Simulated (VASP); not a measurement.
# BaZrO3 (Pm-3m) in VASP: further runs, part 2 of 2

VASP 6.6.1.

## (3) Single point, PBE

This run uses another cell than the first one, of 15.12 Å³/atom, 0.988 times its volume.

Input file INCAR:

```
PREC     = Accurate       # precision mode
ENCUT    = 520            # plane-wave cutoff, eV
EDIFF    = 1E-7           # SCF threshold, eV
ISMEAR   = 0              # smearing method
SIGMA    = 0.02           # smearing width, eV
LREAL    = F              # projectors in reciprocal space
LASPH    = T              # aspherical terms in the spheres
NELM     = 60             # most SCF steps
ALGO     = Normal         # electronic algorithm
ISIF     = 2              # what is computed and relaxed
LWAVE    = F              # write WAVECAR
LCHARG   = F              # write CHGCAR
GGA      = PE             # functional
NBANDS   = 28             # bands
```

Input file KPOINTS:

```
Automatic mesh
0
Gamma
  6 6 6
```

Input file POSCAR:

```
BaZrO3
1.0
    4.2280255659      0.0000000000      0.0000000000
    0.0000000000      4.2280255659      0.0000000000
    0.0000000000      0.0000000000      4.2280255659
Ba Zr O
1 1 3
Direct
    0.5000000000      0.5000000000      0.5000000000
    0.0000000000      0.0000000000      0.0000000000
    0.0000000000      0.5000000000      0.0000000000
    0.0000000000      0.0000000000      0.5000000000
    0.5000000000      0.0000000000      0.0000000000
```

Potentials or basis: VASP PAW PBE potentials, release 64 (Ba_sv, Zr_sv, O).

On the command line:

```
cat potpaw_PBE.64/Ba_sv/POTCAR potpaw_PBE.64/Zr_sv/POTCAR potpaw_PBE.64/O/POTCAR > POTCAR
mpirun -np 1 vasp_std > vasp.out
```

OUTCAR:

```text
PREC = Accurate
   ENCUT = 520
   EDIFF = 1E-7
   ISMEAR = 0
   LREAL = F
   LASPH = T
   NELM = 60
   ISIF = 2
   GGA = PE

 ion  position               nearest neighbor table
   1  0.500  0.500  0.500-   3 2.99   4 2.99   5 2.99   3 2.99   5 2.99   4 2.99   5 2.99   5 2.99
                             3 2.99   4 2.99   3 2.99   4 2.99   2 3.66   2 3.66   2 3.66   2 3.66
   2  0.000  0.000  0.000-   3 2.11   4 2.11   5 2.11   4 2.11   3 2.11   5 2.11   1 3.66   1 3.66
                             1 3.66   1 3.66   1 3.66   1 3.66   1 3.66   1 3.66
   3  0.000  0.500  0.000-   2 2.11   2 2.11   1 2.99   1 2.99   1 2.99   1 2.99
   4  0.000  0.000  0.500-   2 2.11   2 2.11   1 2.99   1 2.99   1 2.99   1 2.99
   5  0.500  0.000  0.000-   2 2.11   2 2.11   1 2.99   1 2.99   1 2.99   1 2.99

  LATTYP: Found a simple cubic cell.
 ALAT       =     4.2280255659

  Lattice vectors:

 A1 = (   4.2280255659,   0.0000000000,   0.0000000000)
 A2 = (   0.0000000000,   4.2280255659,   0.0000000000)
 A3 = (   0.0000000000,   0.0000000000,   4.2280255659)

Analysis of symmetry for initial positions (statically):
=====================================================================
 Subroutine PRICEL returns:
 Original cell was already a primitive cell.

 Routine SETGRP: Setting up the symmetry group for a
 simple cubic supercell.

 Subroutine GETGRP returns: Found 48 space group operations
 (whereof 48 operations were pure point group operations)
 out of a pool of 48 trial point group operations.

The static configuration has the point symmetry O_h .

Analysis of symmetry for dynamics (positions and initial velocities):
=====================================================================
 Subroutine PRICEL returns:
 Original cell was already a primitive cell.

 Routine SETGRP: Setting up the symmetry group for a
 simple cubic supercell.

 Subroutine GETGRP returns: Found 48 space group operations
[... 124 lines left out ...]
     AMIX_MAG =   1.60;   BMIX_MAG =  1.00
  volume/ion in A,a.u.               =      15.12       102.01
  Fermi-wavevector in a.u.,A,eV,Ry     =   1.324211  2.502396 23.858293  1.753535
  Thomas-Fermi vector in A             =   2.453762
   LORBIT       =      0    0 simple, 1 ext, 2 COOP (PROOUT), +10 PAW based schemes
   GGA     = PE    functional components
   LHFCALC =     F    Hartree Fock is set to
   AEXX    =    0.0000 exact exchange contribution
   IVDW    =     0    specifies the selected vdW correction
   LEPSILON=     F    determine dielectric tensor
   LRPA    =     F    only Hartree local field effects (RPA)
 non-spin polarized calculation
 Gauss-broadening in eV      SIGMA  =   0.02
  energy-cutoff  :      520.00
  volume of cell :       75.58
 maximum number of plane-waves:      2054
 NGX is ok and might be reduce to    32
   NGX = 15   NGY = 15   NGZ = 15

 number of electron      39.9999986 magnetization

 Free energy of the ion-electron system (eV)
  ---------------------------------------------------
  ext. energy  EPLUGINS =         0.00000000
  ---------------------------------------------------
  free energy    TOTEN  =       -41.72371840 eV

  energy without entropy =      -41.72371840  energy(sigma->0) =      -41.72371840

 E-fermi :   3.7938     XC(G=0): -10.6397

 val. band max:        3.6044476409   @ k =   0.5000   0.5000   0.5000
 cond. band min:       6.7357444739   @ k =   0.0000   0.0000   0.0000
 fundamental gap:      3.1312968331
 Fermi energy:         3.7938054815

 k-point     1 :       0.0000    0.0000    0.0000
  band No.  band energies     occupation
      1     -43.5779      2.00000
      2     -21.7924      2.00000
      3     -21.7043      2.00000
      4     -21.7043      2.00000
      5     -21.7043      2.00000
      6     -12.7214      2.00000
[... 609 lines left out ...]
     27      12.5774      0.00000
     28      12.5774      0.00000

------------------------ aborting loop because EDIFF is reached ----------------------------------------

  FORCE on cell =-STRESS in cart. coord.  units (eV):
  Direction    XX          YY          ZZ          XY          YZ          ZX
  --------------------------------------------------------------------------------------
  -------------------------------------------------------------------------------------
  Total        0.4023290      0.4023290      0.4023290      0.0000000     -0.0000000      0.0000000
  in kB        8.5286259      8.5286259      8.5286259      0.0000000     -0.0000000      0.0000000
  external PRESSURE =       8.5286259 kB  Pullay stress =       0.0000000 kB

 VOLUME and BASIS-vectors are now :
 -----------------------------------------------------------------------------
  energy-cutoff  :      520.00
  volume of cell :       75.58
      direct lattice vectors                 reciprocal lattice vectors
     4.228025566  0.000000000  0.000000000     0.236517018  0.000000000  0.000000000
     0.000000000  4.228025566  0.000000000     0.000000000  0.236517018  0.000000000
     0.000000000  0.000000000  4.228025566     0.000000000  0.000000000  0.236517018

 POSITION                                       TOTAL-FORCE (eV/Angst)
 -----------------------------------------------------------------------------------
      2.11401      2.11401      2.11401         0.000000      0.000000      0.000000
      0.00000      0.00000      0.00000         0.000000      0.000000      0.000000
      0.00000      2.11401      0.00000         0.000000      0.000000      0.000000
      0.00000      0.00000      2.11401         0.000000      0.000000      0.000000
      2.11401      0.00000      0.00000         0.000000      0.000000      0.000000
 -----------------------------------------------------------------------------------
    total drift:                                0.000000      0.000000     -0.000000

  FREE ENERGIE OF THE ION-ELECTRON SYSTEM (eV)
  ---------------------------------------------------
  free  energy   TOTEN  =       -41.7237184027 eV

  energy  without entropy=      -41.7237184027  energy(sigma->0) =      -41.72371840
```

OSZICAR:

```text
N       E                     dE             d eps       ncg     rms          rms(c)
DAV:   1     0.311881533426E+03    0.31188E+03   -0.21964E+04  1120   0.139E+03
DAV:   2    -0.289179049981E+02   -0.34080E+03   -0.33053E+03  1380   0.340E+02
DAV:   3    -0.485737615439E+02   -0.19656E+02   -0.19558E+02  1544   0.832E+01
DAV:   4    -0.493675193132E+02   -0.79376E+00   -0.79292E+00  1748   0.120E+01
DAV:   5    -0.493722691970E+02   -0.47499E-02   -0.47496E-02  1472   0.109E+00    0.275E+01
DAV:   6    -0.418540769714E+02    0.75182E+01   -0.38719E+01  1332   0.380E+01    0.121E+01
DAV:   7    -0.417397958758E+02    0.11428E+00   -0.27818E+00  1572   0.914E+00    0.738E+00
DAV:   8    -0.417270865832E+02    0.12709E-01   -0.40387E-01  1320   0.445E+00    0.750E-01
DAV:   9    -0.417222390255E+02    0.48476E-02   -0.66606E-02  1548   0.142E+00    0.545E-01
DAV:  10    -0.417241231020E+02   -0.18841E-02   -0.18104E-02  1528   0.107E+00    0.268E-01
DAV:  11    -0.417236518791E+02    0.47122E-03   -0.22738E-03  1388   0.385E-01    0.419E-02
DAV:  12    -0.417237222430E+02   -0.70364E-04   -0.21228E-04  1292   0.978E-02    0.474E-02
DAV:  13    -0.417237179397E+02    0.43033E-05   -0.46421E-05  1672   0.456E-02    0.827E-03
DAV:  14    -0.417237184493E+02   -0.50959E-06   -0.53125E-06  1304   0.174E-02    0.454E-03
DAV:  15    -0.417237184027E+02    0.46576E-07   -0.41912E-07  1436   0.412E-03
   1 F= -.41723718E+02 E0= -.41723718E+02  d E =-.183882E-42
```

stdout:

```text
POSCAR found type information on POSCAR BaZrO
 POSCAR found :  3 types and       5 ions
 scaLAPACK will be used
 LDA part: xc-table for (Slater+PW92), standard interpolation
 POSCAR, INCAR and KPOINTS ok, starting setup
 FFT: planning ... GRIDC
 FFT: planning ... GRID_SOFT
 FFT: planning ... GRID
 WAVECAR not read
 entering main loop
```

It took 51 s on 1 thread of Intel Xeon 8259CL, shared host; peak memory 0.2 GiB.

Results:

| Property | Result |
| --- | --- |
| Free energy | -41.7237 eV |
| Pressure | 0.9 GPa |
| Band gap on the k mesh | 3.13 eV, indirect (least direct gap 3.38 eV) |

Caveat: spin-orbit coupling is left out, which moves the levels of the heavy elements. A k mesh can miss the band edges.

## (4) Relaxation of cell and atoms, PBE

Input file INCAR:

```
ALGO = Normal
EDIFF = 1E-6
EDIFFG = -0.01
ENCUT = 600
GGA = PE
IBRION = 2
ISIF = 3
ISMEAR = 0
LASPH = T
LCHARG = F
LREAL = F
LWAVE = F
NELM = 100
NSW = 80
PREC = Accurate
SIGMA = 0.02
```

Input file KPOINTS:

```
k-points
0
Gamma
  6 6 6
```

POSCAR, as its differences from that of step 3:

```diff
@@ -2,5 +2,5 @@
 1.0
-    4.2280255659      0.0000000000      0.0000000000
-    0.0000000000      4.2280255659      0.0000000000
-    0.0000000000      0.0000000000      4.2280255659
+    4.2456252997      0.0000000000      0.0000000000
+    0.0000000000      4.2456252997      0.0000000000
+    0.0000000000      0.0000000000      4.2456252997
 Ba Zr O
```

Potentials or basis: VASP PAW PBE potentials, release 64 (Ba_sv, Zr_sv, O).

On the command line:

```
cat potpaw_PBE.64/Ba_sv/POTCAR potpaw_PBE.64/Zr_sv/POTCAR potpaw_PBE.64/O/POTCAR > POTCAR
mpirun -np 1 vasp_std > vasp.out
```

OUTCAR:

```text
EDIFF = 1E-6
   EDIFFG = -0.01
   ENCUT = 600
   GGA = PE
   IBRION = 2
   ISIF = 3
   ISMEAR = 0
   LASPH = T
   LREAL = F
   NELM = 100
   NSW = 80
   PREC = Accurate

 ion  position               nearest neighbor table
   1  0.500  0.500  0.500-   3 3.00   4 3.00   5 3.00   3 3.00   5 3.00   4 3.00   5 3.00   5 3.00
                             3 3.00   4 3.00   3 3.00   4 3.00   2 3.68   2 3.68   2 3.68   2 3.68
   2  0.000  0.000  0.000-   3 2.12   4 2.12   5 2.12   4 2.12   3 2.12   5 2.12   1 3.68   1 3.68
                             1 3.68   1 3.68   1 3.68   1 3.68   1 3.68   1 3.68
   3  0.000  0.500  0.000-   2 2.12   2 2.12   1 3.00   1 3.00   1 3.00   1 3.00
   4  0.000  0.000  0.500-   2 2.12   2 2.12   1 3.00   1 3.00   1 3.00   1 3.00
   5  0.500  0.000  0.000-   2 2.12   2 2.12   1 3.00   1 3.00   1 3.00   1 3.00

  LATTYP: Found a simple cubic cell.
 ALAT       =     4.2456252997

  Lattice vectors:

 A1 = (   4.2456252997,   0.0000000000,   0.0000000000)
 A2 = (   0.0000000000,   4.2456252997,   0.0000000000)
 A3 = (   0.0000000000,   0.0000000000,   4.2456252997)

Analysis of symmetry for initial positions (statically):
=====================================================================
 Subroutine PRICEL returns:
 Original cell was already a primitive cell.

 Routine SETGRP: Setting up the symmetry group for a
 simple cubic supercell.

 Subroutine GETGRP returns: Found 48 space group operations
 (whereof 48 operations were pure point group operations)
 out of a pool of 48 trial point group operations.

The static configuration has the point symmetry O_h .

Analysis of symmetry for dynamics (positions and initial velocities):
=====================================================================
 Subroutine PRICEL returns:
 Original cell was already a primitive cell.

 Routine SETGRP: Setting up the symmetry group for a
 simple cubic supercell.

 Subroutine GETGRP returns: Found 48 space group operations
 (whereof 48 operations were pure point group operations)
 out of a pool of 48 trial point group operations.

The dynamic configuration has the point symmetry O_h .

[... 111 lines left out ...]
   NUPDOWN=      -1.0000    fix difference up-down
   EMIN   =  10.00;   EMAX   =-10.00  energy-range for DOS
   EFERMI =   0.00;   METHOD = LEGACY
   ISMEAR =     0;   SIGMA  =   0.02  broadening in eV -4-tet -1-fermi 0-gaus
   EFERMI_NEDOS =   21; number of points for ismear=-14 and -15
   IALGO  =     38    algorithm
   IMIX   =      4    mixing-type and parameters
     AMIX     =   0.40;   BMIX     =  1.00
     AMIX_MAG =   1.60;   BMIX_MAG =  1.00
  volume/ion in A,a.u.               =      15.31       103.29
  Fermi-wavevector in a.u.,A,eV,Ry     =   1.318722  2.492023 23.660899  1.739027
  Thomas-Fermi vector in A             =   2.448671
   LORBIT       =      0    0 simple, 1 ext, 2 COOP (PROOUT), +10 PAW based schemes
   GGA     = PE    functional components
   LHFCALC =     F    Hartree Fock is set to
   AEXX    =    0.0000 exact exchange contribution
   IVDW    =     0    specifies the selected vdW correction
   LEPSILON=     F    determine dielectric tensor
   LRPA    =     F    only Hartree local field effects (RPA)
 conjugate gradient relaxation of ions
 non-spin polarized calculation
 Gauss-broadening in eV      SIGMA  =   0.02
  energy-cutoff  :      600.00
  volume of cell :       76.53
 maximum number of plane-waves:      2572
 NGX is ok and might be reduce to    36
   NGX = 17   NGY = 17   NGZ = 17

--------------------------------------- Ionic step        1  -------------------------------------------

 number of electron      40.0000024 magnetization

 Free energy of the ion-electron system (eV)
  ---------------------------------------------------
  ext. energy  EPLUGINS =         0.00000000
  ---------------------------------------------------
  free energy    TOTEN  =       -41.73150914 eV

  energy without entropy =      -41.73150914  energy(sigma->0) =      -41.73150914

------------------------ aborting loop because EDIFF is reached ----------------------------------------

  FORCE on cell =-STRESS in cart. coord.  units (eV):
  Direction    XX          YY          ZZ          XY          YZ          ZX
  --------------------------------------------------------------------------------------
  -------------------------------------------------------------------------------------
  Total       -0.5545839     -0.5545839     -0.5545839      0.0000000     -0.0000000      0.0000000
  in kB      -11.6105525    -11.6105525    -11.6105525      0.0000000     -0.0000000      0.0000000
  external PRESSURE =     -11.6105525 kB  Pullay stress =       0.0000000 kB
[... 65 lines left out ...]
--------------------------------------- Ionic step        3  -------------------------------------------

 number of electron      40.0000023 magnetization

 Free energy of the ion-electron system (eV)
  ---------------------------------------------------
  ext. energy  EPLUGINS =         0.00000000
  ---------------------------------------------------
  free energy    TOTEN  =       -41.73368779 eV

  energy without entropy =      -41.73368779  energy(sigma->0) =      -41.73368779

 E-fermi :   3.8050     XC(G=0): -10.6165

 val. band max:        3.5711795310   @ k =   0.5000   0.5000   0.5000
 cond. band min:       6.6930382935   @ k =   0.0000   0.0000   0.0000
 fundamental gap:      3.1218587624
 Fermi energy:         3.8050214705

 k-point     1 :       0.0000    0.0000    0.0000
  band No.  band energies     occupation
      1     -43.6396      2.00000
      2     -21.8389      2.00000
      3     -21.7604      2.00000
      4     -21.7604      2.00000
      5     -21.7604      2.00000
      6     -12.7461      2.00000
[... 561 lines left out ...]
  FREE ENERGIE OF THE ION-ELECTRON SYSTEM (eV)
  ---------------------------------------------------
  free  energy   TOTEN  =       -41.7336877914 eV

  energy  without entropy=      -41.7336877914  energy(sigma->0) =      -41.73368779

 reached required accuracy - stopping structural energy minimisation
```

OSZICAR:

```text
N       E                     dE             d eps       ncg     rms          rms(c)
DAV:   1     0.358956775639E+03    0.35896E+03   -0.24367E+04   960   0.183E+03
DAV:   2    -0.269385798335E+02   -0.38590E+03   -0.37947E+03  1256   0.394E+02
DAV:   3    -0.483670916527E+02   -0.21429E+02   -0.21405E+02  1304   0.101E+02
[... 28 lines left out ...]
DAV:   5    -0.417336371410E+02   -0.73545E-04   -0.98178E-05  1312   0.643E-02    0.535E-02
DAV:   6    -0.417336881535E+02   -0.51012E-04   -0.16720E-04  1496   0.708E-02    0.102E-02
DAV:   7    -0.417336891074E+02   -0.95391E-06   -0.17251E-05  1344   0.226E-02    0.511E-03
DAV:   8    -0.417336879728E+02    0.11346E-05   -0.42524E-06  1032   0.137E-02    0.176E-03
DAV:   9    -0.417336877914E+02    0.18144E-06   -0.24266E-07   600   0.359E-03
   3 F= -.41733688E+02 E0= -.41733688E+02  d E =-.217865E-02
```

Run time: 3.2 min. Hardware: 1 thread of Intel Xeon 8259CL, shared host; peak memory 0.24 GiB.

What came out:

| Item | Value |
| --- | --- |
| Free energy | -41.7337 eV |
| Relaxed volume | 15.19 Å³/atom |
| Relaxed cell | a = 4.234 Å, b = 4.234 Å, c = 4.234 Å, α = 90.00°, β = 90.00°, γ = 90.00° |
| Space group after relaxing (to 0.05 Å) | Pm-3m (No. 221) |
| Energy gained by relaxing | 0.4 meV/atom |
| Ionic steps | 3 |
| Pressure after relaxing | 0.0 GPa |
| Band gap on the k mesh | 3.12 eV, indirect (least direct gap 3.38 eV) |

The path:
```
step  energy change (eV)  largest force (eV/Å)  pressure (GPa)  volume (Å³)
   1              0.0000                0.0000           -1.16        76.53
   2              0.0002                0.0000            1.26        75.31
   3             -0.0022                0.0000            0.00        75.93
```

Final structure:
```
CELL_PARAMETERS angstrom
4.23450 0.00000 0.00000
0.00000 4.23450 0.00000
0.00000 0.00000 4.23450
ATOMIC_POSITIONS crystal
Ba 0.50000 0.50000 0.50000
Zr 0.00000 0.00000 0.00000
O 0.00000 0.50000 0.00000
O 0.00000 0.00000 0.50000
O 0.50000 0.00000 0.00000
```

Caveat: spin-orbit coupling is left out, which moves the levels of the heavy elements. A k mesh can miss the band edges.

## (5) Overview

| task | cell | k mesh | cutoff (eV) | smearing | gap on the mesh (eV) | pressure (GPa) |
| --- | --- | --- | --- | --- | --- | --- |
| single point | a = 4.246 Å, 5 atoms | 4 × 4 × 4 | 520 | gaussian 0.1 eV | 3.10 | -1.0 |
| single point | a = 4.228 Å, 5 atoms | 6 × 6 × 6 | 520 | gaussian 0.02 eV | 3.13 | 0.9 |
| relaxation of cell and atoms | relaxed from a = 4.246 Å, 5 atoms | 6 × 6 × 6 | 600 | gaussian 0.02 eV | 3.12 | 0.0 |

Alike in all rows: level PBE; potentials or basis VASP PAW PBE potentials, release 64 (Ba_sv, Zr_sv, O); no spin polarisation.

Caveats: spin-orbit coupling is left out, which moves the levels of the heavy elements.

Absolute energies hang on the potentials; compare differences alone.
